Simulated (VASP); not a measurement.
A run of VASP 6.6.1 is set up as follows.

Contents of INCAR:

```
SYSTEM = In2Se
ALGO = Normal
EDIFF = 1E-6
EDIFFG = -0.005
ENCUT = 600
GGA = PE
IBRION = 2
ISIF = 3
ISMEAR = -1
LASPH = .True.
LCHARG = .False.
LREAL = .False.
LWAVE = .False.
NELM = 100
NSW = 100
PREC = Accurate
SIGMA = 0.05
```

KPOINTS

```
k-points
0
Gamma
  11 11 11
  0 0 0
```

Contents of POSCAR:

```
In2Se
1.0
    0.0000000000      3.0941622007      3.0941622007
    3.0941622007      0.0000000000      3.0941622007
    3.0941622007      3.0941622007      0.0000000000
Se In
1 2
Direct
    0.0000000000      0.0000000000      0.0000000000
    0.2500000000      0.2500000000      0.2500000000
    0.7500000000      0.7500000000      0.7500000000
```

Potentials or basis: VASP PAW PBE potentials, release 64 (Se, In_d).

Launch:

```console
$ cat potpaw_PBE.64/Se/POTCAR potpaw_PBE.64/In_d/POTCAR > POTCAR
$ mpirun -np 1 vasp_std > vasp.out
```

Task: Estimate the relaxed volume.

Result: 33.53 Å³/atom.

Task: Predict the space group after relaxing (to 0.1 Å).

Result: Fm-3m (No. 225).

Final structure:
```
Se In
1.0
     0.00000    3.69134    3.69134
     3.69134    0.00000    3.69134
     3.69134    3.69134    0.00000
Se In
1 2
Direct
  0.00000 0.00000 0.00000
  0.25000 0.25000 0.25000
  0.75000 0.75000 0.75000
```

Caveat: the volume moved by over 15 % at a fixed basis, so the end points are rough.

Cost: the PBE cell relaxation behind this (3 atoms in its input) needed 7.8 min on one MPI rank of Intel Xeon Platinum 8259CL (Skylake/Cascade Lake). The host was shared with other jobs.
